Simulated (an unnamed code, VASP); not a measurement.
# MnO in VASP and in the unnamed code

INCAR

```
PREC = Accurate
ENCUT = 520
EDIFF = 1E-7
ISMEAR = -1
SIGMA = 0.1
LREAL = False
LASPH = True
NELM = 200
ALGO = Normal
ISIF = 2
LWAVE = False
LCHARG = False
ISPIN = 2
MAGMOM = 4.69 -4.69 0 0
LORBIT = 11
LMAXMIX = 4
LDAU = True
LDAUTYPE = 2
LDAUL = 2 -1
LDAUU = 5 0
LDAUJ = 0 0
LDAUPRINT = 1
GGA = PE
IBRION = 2
NSW = 50
EDIFFG = -0.01
GGA_COMPAT = False
NELMIN = 4
```

The input KPOINTS:

```
regular mesh
0
Gamma
  2 2 2
```

File POSCAR:

```
MnO
1.0
    4.4510000000      2.2255000000      2.2255000000
    2.2255000000      4.4510000000      2.2255000000
    2.2255000000      2.2255000000      4.4510000000
Mn O
2 2
Direct
    0.0000000000      0.0000000000      0.0000000000
    0.5000000000      0.5000000000      0.5000000000
    0.2515000000      0.2508000000      0.2499000000
    0.7500000000      0.7516000000      0.7501000000
```

Input for the unnamed code:

```yaml
crystal:
  lattice:
    - [4.451, 2.2255, 2.2255]
    - [2.2255, 4.451, 2.2255]
    - [2.2255, 2.2255, 4.451]
  atoms:
    - { symbol: Mn, position: [0, 0, 0], spin: 4.5 }
    - { symbol: Mn, position: [0.5, 0.5, 0.5], spin: -4.5 }
    - { symbol: O, position: [0.2515, 0.2508, 0.2499] }
    - { symbol: O, position: [0.75, 0.7516, 0.7501] }
kpoints:
  mp_grid: { grid: [2, 2, 2], shift: [0, 0, 0] }
hamiltonian:
  xc: pbe
  pseudopotentials: { kind: nc }
  hubbard:
    sites:
      - { l: d, u_eff: 5.0, site: 0, starting_ns: [{ spin: up, occupation_matrix: s0up }, { spin: down, occupation_matrix: s0down }] }
      - { l: d, u_eff: 5.0, site: 1, starting_ns: [{ spin: up, occupation_matrix: s1up }, { spin: down, occupation_matrix: s1down }] }
    occupation_matrices:
      s0up:
        matrix:
          - [0.995381, -2.1e-05, -2.1e-05, -1.0e-06, -4.1e-05]
          - [-2.1e-05, 0.996914, -0.000124, -3.5e-05, 0.000124]
          - [-2.1e-05, -0.000124, 0.996913, 3.6e-05, 0.000124]
          - [-1.0e-06, -3.5e-05, 3.6e-05, 0.995382, -1.0e-06]
          - [-4.1e-05, 0.000124, 0.000124, -1.0e-06, 0.996914]
      s0down:
        matrix:
          - [0.102624, 0.001827, 0.001839, 1.9e-05, 0.00367]
          - [0.001827, 0.026612, -0.000485, 0.003181, 0.000485]
          - [0.001839, -0.000485, 0.02662, -0.003179, 0.000485]
          - [1.9e-05, 0.003181, -0.003179, 0.102614, -1.1e-05]
          - [0.00367, 0.000485, 0.000485, -1.1e-05, 0.026614]
      s1up:
        matrix:
          - [0.102657, 0.001851, 0.001839, -1.9e-05, 0.003686]
          - [0.001851, 0.02664, -0.000481, 0.003189, 0.000481]
          - [0.001839, -0.000481, 0.026631, -0.003191, 0.000481]
          - [-1.9e-05, 0.003189, -0.003191, 0.102668, 1.1e-05]
          - [0.003686, 0.000481, 0.000481, 1.1e-05, 0.026638]
      s1down:
        matrix:
          - [0.995364, -2.1e-05, -2.1e-05, 1.0e-06, -4.2e-05]
          - [-2.1e-05, 0.996905, -0.000127, -3.7e-05, 0.000127]
          - [-2.1e-05, -0.000127, 0.996905, 3.6e-05, 0.000128]
          - [1.0e-06, -3.7e-05, 3.6e-05, 0.995363, 1.0e-06]
          - [-4.2e-05, 0.000127, 0.000128, 1.0e-06, 0.996905]
magnetization:
  spin_polarized: true
relax:
  max_steps: 30
scf:
  occupations: { method: fermi_dirac, width: 0.1 }
```

Alike in both runs: task relaxation of the atoms; functional PBE; k mesh 2 × 2 × 2; occupations fermi-dirac, width 0.1 eV; collinear spin; Hubbard terms Mn d U = 5.0 eV.

|  | VASP | unnamed code |
| --- | --- | --- |
| version | VASP 6.6.1 | unnamed-code development build ahead of 0.2.0 |
| potentials or method | VASP PAW PBE potentials, release 64 (Mn_pv, O), cutoff 520 eV | plane waves, scalar-relativistic |

```tsv
	VASP	unnamed code	unnamed code less VASP
net moment per atom (μB)	0.00	0.00	0.000
size of the moment on the site where the two differ most (μB)	4.60	4.26	-0.342
```

Site moments also hang on the region over which each program counts them. The programs project onto different local orbitals, so the same U acts differently, and such runs can settle in different states.

The k mesh is coarse, so the values compare programs but aren't converged.
